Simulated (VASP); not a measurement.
Crystal: InGaO.

```
In Ga O
1.0
     3.94532    0.00000    0.00000
    -1.97266    3.41674    0.00000
     0.00000    0.00000    4.01620
In Ga O
1 1 1
Direct
  0.66667 0.33333 0.00000
  0.33333 0.66667 0.50000
  0.00000 0.00000 0.50000
```

The cell was generated, and may not be a known phase.

```yaml
Program: VASP 6.6.1
Task: relaxation of cell and atoms
Functional: PBE
Potentials_or_basis: VASP PAW PBE potentials, release 64 (In_d, Ga_d, O)
Cutoff: 600 eV
k_mesh: 4 × 4 × 4
Occupations: gaussian, width 0.15 eV
Spin: no spin polarisation
```

At the start: pressure -1.1 GPa; volume 18.05 Å³/atom.

Task: Where does the relaxation end?

Result: Over 10 steps the energy falls by 145.1 meV/atom and the volume is 18.91 Å³/atom (+4.8 %); space group P-6m2 (No. 187, to 0.1 Å) before and after.

Step by step:
```csv
step,energy change (eV),largest force (eV/Å),pressure (GPa),volume (Å³)
1,0.0000,0.0000,-1.14,54.14
2,-0.0491,0.0000,0.26,53.12
3,-0.1159,0.0000,5.63,49.89
4,-0.1401,0.0000,5.65,50.05
5,-0.2122,0.0000,5.62,50.46
6,-0.3142,0.0000,5.92,51.09
7,-0.2266,0.0000,8.18,51.56
8,-0.3350,0.0000,6.76,51.41
9,-0.4119,0.0000,3.12,54.09
10,-0.4353,0.0000,0.30,56.72
```

Final structure:
```
In Ga O
1.0
     3.51460    0.00000    0.00000
    -1.75730    3.04373    0.00000
     0.00000    0.00000    5.30184
In Ga O
1 1 1
Direct
  0.66667 0.33333 0.00000
  0.33333 0.66667 0.50000
  0.00000 0.00000 0.50000
```

Caveat: the k points lie up to 0.52 Å⁻¹ apart in the final cell; a cell axis changed by over 15 % at a fixed basis, so the end point is rough.

Run time: the PBE cell relaxation behind this (3 atoms in its input) needed 2.3 min of wall time on one MPI rank of Intel Xeon 8481C. Command: `mpirun -np 1 vasp_std > vasp.out`. The host was shared with other jobs.
